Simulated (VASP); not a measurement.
A run of VASP 6.6.1:

Contents of POSCAR:

```
NaCl
1.0
    0.0000000000      2.8100000000      2.8100000000
    2.8100000000      0.0000000000      2.8100000000
    2.8100000000      2.8100000000      0.0000000000
Na Cl
1 1
Direct
    0.0000000000      0.0000000000      0.0000000000
    0.5000000000      0.5000000000      0.5000000000
```

The input INCAR.step1:

```
  ALGO = Normal
  EDIFF = 1E-5
  EDIFFG = -0.005
  ENCUT = 550
  GGA = PE
  GGA_COMPAT = F
  IBRION = 2
  ISIF = 3
  ISMEAR = 0
  LASPH = T
  LCHARG = F
  LREAL = F
  LWAVE = T
  NELM = 120
  NELMIN = 4
  NSW = 100
  PREC = Accurate
  SIGMA = 0.01
```

File INCAR.step2:

```
  ALGO = Normal
  EDIFF = 1E-7
  EDIFFG = -0.01
  ENCUT = 550
  GGA_COMPAT = F
  IBRION = 2
  ISIF = 3
  ISMEAR = 0
  ISTART = 1
  LASPH = T
  LCHARG = F
  LMIXTAU = T
  LREAL = F
  LWAVE = F
  METAGGA = R2SCAN
  NELM = 120
  NELMIN = 4
  NSW = 80
  PREC = Accurate
  SIGMA = 0.01
```

File KPOINTS:

```
k-points
0
Gamma
  8 8 8
```

Potentials or basis: VASP PAW PBE potentials, release 64 (Na_pv, Cl).

Launch:

```bash
$ cat potpaw_PBE.64/Na_pv/POTCAR potpaw_PBE.64/Cl/POTCAR > POTCAR
$ cp INCAR.step1 INCAR
$ mpirun -np 1 vasp_std > vasp.out
$ cp INCAR.step2 INCAR
$ mpirun -np 1 vasp_std > vasp.out
```

Hardware: 1 thread of Intel(R) Xeon(R) Processor (Emerald Rapids), on a shared host.

Question: How long does it take, and how much memory?

Answer: Wall time 4.3 min on 1 thread of Intel(R) Xeon(R) Processor (Emerald Rapids), with other jobs on the host, peak memory 0.18 GiB. Counts: k points 29, ion steps 4.
